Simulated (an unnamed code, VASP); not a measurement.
## Two plane-wave programs on WC

```
CELL_PARAMETERS angstrom
2.89841 0.00000 0.00000
-1.44921 2.51010 0.00000
0.00000 0.00000 2.82761
ATOMIC_POSITIONS crystal
W 0.99805 0.99610 0.00000
C 0.69655 0.39309 0.50000
```

Change from the starting cell: mode 5 (621.9 1/cm) frozen in, largest displacement +0.150 Å.

Alike in both runs: task single point; functional PBEsol; k mesh 24 × 24 × 22; occupations gaussian, width 0.15 eV; no spin polarisation.

|  | VASP | unnamed code |
| --- | --- | --- |
| version | VASP 6.6.1 | unnamed code |
| potentials or method | VASP PAW PBE potentials, release 64 (W_sv, C) | scalar-relativistic, plane waves, PAW |
| plane-wave cutoff (eV) | 520 | 420 |
| valence electrons in the cell | 18 | 18 |

```csv
,VASP,unnamed code,unnamed code less VASP
gap on the k mesh at the Fermi level (eV),none,none,-
pressure (GPa),5.7,4.4,-1.33
"traceless stress, the component that is largest in VASP (GPa)",-8.54,-8.21,+0.324
rms of the force components (eV/Å),1.626,1.614,-0.0120
```

VASP's potentials were made for PBE, not for PBEsol. Atom by atom the forces differ by 0.012 eV/Å (rms over components). A gap of «none» marks a metal or a gap that the smearing closes. With one functional, cell and mesh, what is left measures potentials, basis and numerics.

Neither program's run includes spin-orbit coupling.

How long it took:

|  | VASP | unnamed code |
| --- | --- | --- |
| wall time | not given | 29 s |
| run on | 1 core | 2 threads |
| processor | AMD EPYC 7571 | Intel Xeon Platinum 8259CL (Skylake/Cascade Lake) |
| launch command | `mpirun -np 1 vasp_std > vasp.out` | `dft run input.yaml --threads 2 --pin off --max-ram 5120MiB --backend cpu --events-out ev --progress --plain --runs-dir out` |

Each run was timed once on a shared host, so it is rough. A time includes anything else that the run computed. The unnamed code was a development build.
